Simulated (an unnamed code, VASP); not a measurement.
## One calculation of CaF2, two programs

```xyz
3
Lattice="0.0000 2.6631 2.6631 2.6631 0.0000 2.6631 2.6631 2.6631 0.0000" Properties=species:S:1:pos:R:3 pbc="T T T"
Ca    0.0000    0.0000    0.0000
F     1.3315    1.3315    1.3315
F     3.9946    3.9946    3.9946
```

Alike in both runs: functional LDA; k mesh 8 × 8 × 8; occupations gaussian, width 0.02 eV; no spin polarisation.

The unnamed code relaxed the structure, and its values are those at the end. VASP's run is a single point on that final structure, the one shown.

|  | VASP | unnamed code |
| --- | --- | --- |
| version | VASP 6.6.1 | unnamed code |
| potentials or method | VASP PAW LDA potentials, release 64 (Ca_sv, F) | scalar-relativistic, plane waves, PAW |
| plane-wave cutoff (eV) | 600 | 420 |
| valence electrons in the cell | 24 | 24 |

VASP gave:

* gap on the k mesh at the Fermi level (eV): 7.36
* least direct gap on the mesh (eV): 7.63
* pressure (GPa): 0.5

Q: Which values does the unnamed code return?

A: gap on the k mesh at the Fermi level (eV): 7.38; least direct gap on the mesh (eV): 7.65; pressure (GPa): 0.0.

LDA's correlation is that of Perdew and Zunger in VASP and of Perdew and Wang (1992) in the unnamed code.

How long it took:

- unnamed code: 4.2 s of wall time on 1 thread of an Intel Xeon 6975P-C (Granite Rapids), started by `dft run input.yaml --threads 1 --pin off --max-ram 3072MiB --backend cpu --events-out ev --progress --plain --runs-dir out`.

Each run was timed once on a host shared with other jobs, which can slow it. The unnamed code's time covers its whole relaxation, of 7 steps. The unnamed code was a development build. These times show the scale of the cost.
